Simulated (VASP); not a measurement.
# AcSi2Ni2: single point with PBE

AcSi2Ni2:

```
Ac Ni Si
1.0
    -2.18712    2.18712    6.06196
     2.18712   -2.18712    6.06196
     2.18712    2.18712   -6.06196
Ac Ni Si
1 2 2
Cartesian
  0.0000 0.0000 0.0000
  0.0000 2.1871 3.0310
  2.1871 0.0000 3.0310
  0.0000 0.0000 3.9842
  0.0000 0.0000 8.1397
```

| Item | Value |
| --- | --- |
| Program | VASP 6.6.1 |
| Task | single point |
| Functional | PBE |
| Potentials or basis | VASP PAW PBE potentials, release 64 (Ac, Ni, Si) |
| Cutoff | 520 eV |
| k mesh | 6 × 6 × 6 |
| Occupations | gaussian, width 0.05 eV |
| Spin | collinear spin, ferromagnetic start |
| Starting moments | [0.0, 0.23, 0.23, 0.0, 0.0] μB |
| Dipole correction | no |
| Further INCAR settings | ALGO = Normal; EDIFF = 1e-07; NBANDS = 32 |

| Item | Value |
| --- | --- |
| Pressure | -12.9 GPa |
| Largest force | 0.007 eV/Å |
| Net moment | 0.00 μB per cell |
| Valence electrons inside the program's atomic spheres | Ac 8.10; Ni 9.23; Si 1.57 |

Forces in eV/Å, atoms in the order of the input:
```
Ac   0.000  0.000  0.000
Ni   0.000  0.000  0.000
Ni   0.000  0.000  0.000
Si   0.000  0.000  0.007
Si   0.000  0.000 -0.007
```

Stress tensor (GPa, compression positive):
```
-12.79   0.00   0.00
  0.00 -12.79   0.00
  0.00   0.00 -13.04
```

Levels at points of the mesh, in eV from the Fermi level:
Spin up:
```csv
k point,band 15,band 16,band 17,band 18,band 19,band 20,band 21,band 22,band 23,band 24
"(0.00, 0.00, 0.00)",-1.48,-1.10,-1.10,-1.01,-1.00,-0.09,1.60,2.26,2.26,2.54
"(0.50, 0.00, 0.00)",-1.81,-1.73,-1.19,-1.11,0.37,0.50,1.12,1.23,1.99,2.41
"(0.50, 0.50, 0.00)",-1.56,-1.44,-1.44,-1.12,-0.82,-0.78,-0.23,0.29,2.70,3.45
"(0.50, 0.50, 0.50)",-1.54,-1.00,-0.91,-0.91,0.06,0.28,0.58,1.57,2.13,2.13
```
Spin down:
```csv
k point,band 16,band 17,band 18,band 19,band 20,band 21,band 22,band 23
"(0.00, 0.00, 0.00)",-1.10,-1.10,-1.01,-1.00,-0.09,1.60,2.26,2.26
"(0.50, 0.00, 0.00)",-1.73,-1.19,-1.11,0.37,0.50,1.12,1.23,1.99
"(0.50, 0.50, 0.00)",-1.44,-1.44,-1.12,-0.82,-0.78,-0.23,0.29,2.70
"(0.50, 0.50, 0.50)",-1.00,-0.91,-0.91,0.06,0.28,0.58,1.57,2.13
```

It took 12 min on 1 thread of Intel(R) Xeon(R) Platinum 8488C (Sapphire Rapids) (shared host), peak memory 0.63 GiB.

Caveat: the cell stands under tension; spin-orbit coupling is left out, which moves the levels of the heavy elements.
